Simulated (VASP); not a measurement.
Si3N4, 14 atoms in the cell. The structure is cubic, space group I-43d (No. 220). The conventional cell has a = 6.525 Å, b = 6.525 Å, c = 6.525 Å, α = 90.00°, β = 90.00°, γ = 90.00°. Within 2.3 Å of N (site symmetry 3) lie 3 Si at 1.77 Å. Si (site symmetry -4) has 4 N at 1.77 Å within 2.3 Å. 

```yaml
Program: VASP 6.6.1
Task: relaxation of cell and atoms
Functional: LDA
Potentials_or_basis: VASP PAW LDA potentials, release 64 (N, Si)
Cutoff: 600 eV
k_mesh: 6 × 6 × 6
Occupations: fermi-dirac, width 0.02 eV
Spin: no spin polarisation
Dipole_correction: no
Further_INCAR_settings: ALGO = Normal; EDIFF = 1e-07; IBRION = 2; EDIFFG = -0.01; NSW = 80; ISIF = 3
```

Potentials or basis: VASP PAW LDA potentials, release 64 (N, Si).

Run with:

```bash
$ cat potpaw_LDA.64/N/POTCAR potpaw_LDA.64/Si/POTCAR > POTCAR
$ mpirun -np 1 vasp_std > vasp.out
```

Hardware: 1 thread of Oxide Virtual Turin-like Processor, on a shared host.

Q: Estimate the wall time of this run.

A: Wall time 11 min on 1 thread of Oxide Virtual Turin-like Processor, with other jobs on the host, peak memory 0.26 GiB. Counts: scf iterations 54, k points 16, ion steps 6.
